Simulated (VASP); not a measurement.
Here is a VASP 6.6.1 calculation.

INCAR

```
SYSTEM = BAs
  PREC = Accurate
  ENCUT = 450
  EDIFF = 1E-7
  ISMEAR = 0
  SIGMA = 0.02
  LREAL = .False.
  LASPH = .True.
  NELM = 120
  ALGO = Normal
  ISIF = 2
  LWAVE = .False.
  LCHARG = .False.
  IBRION = 2
  NSW = 60
  EDIFFG = -0.002
  GGA_COMPAT = .False.
  NELMIN = 4
```

KPOINTS

```
Automatic mesh
0
Gamma
  8 8 8
  0 0 0
```

POSCAR

```
BAs
1.0
    0.0000000000      2.3896479835      2.3517921739
    2.3896479835      0.0000000000      2.3517921739
    2.3896479835      2.3896479835      0.0000000000
B As
1 1
Direct
    0.0000000000      0.0000000000      0.0000000000
    0.2500000000      0.2500000000      0.2500000000
```

Potentials or basis: VASP PAW LDA potentials, release 64 (B, As).

The run is started by

```console
$ cat potpaw_LDA.64/B/POTCAR potpaw_LDA.64/As/POTCAR > POTCAR
$ mpirun -np 1 vasp_std > vasp.out
```

**Question.** Estimate the band gap on the k mesh.

**Answer.** 0.88 eV (least direct gap 3.10 eV).

Final structure:
```
B As
1.0
     0.00000    2.38965    2.35179
     2.38965    0.00000    2.35179
     2.38965    2.38965    0.00000
B As
1 1
Direct
  0.00000 0.00000 0.00000
  0.25000 0.25000 0.25000
```

Caveat: the cell differs from its parent crystal (strained cell). A k mesh can miss the band edges.

The LDA relaxation behind this (2 atoms in its input) took 14 s of wall time on one MPI rank of Intel Xeon 8259CL. The host was shared, so the time is rough.
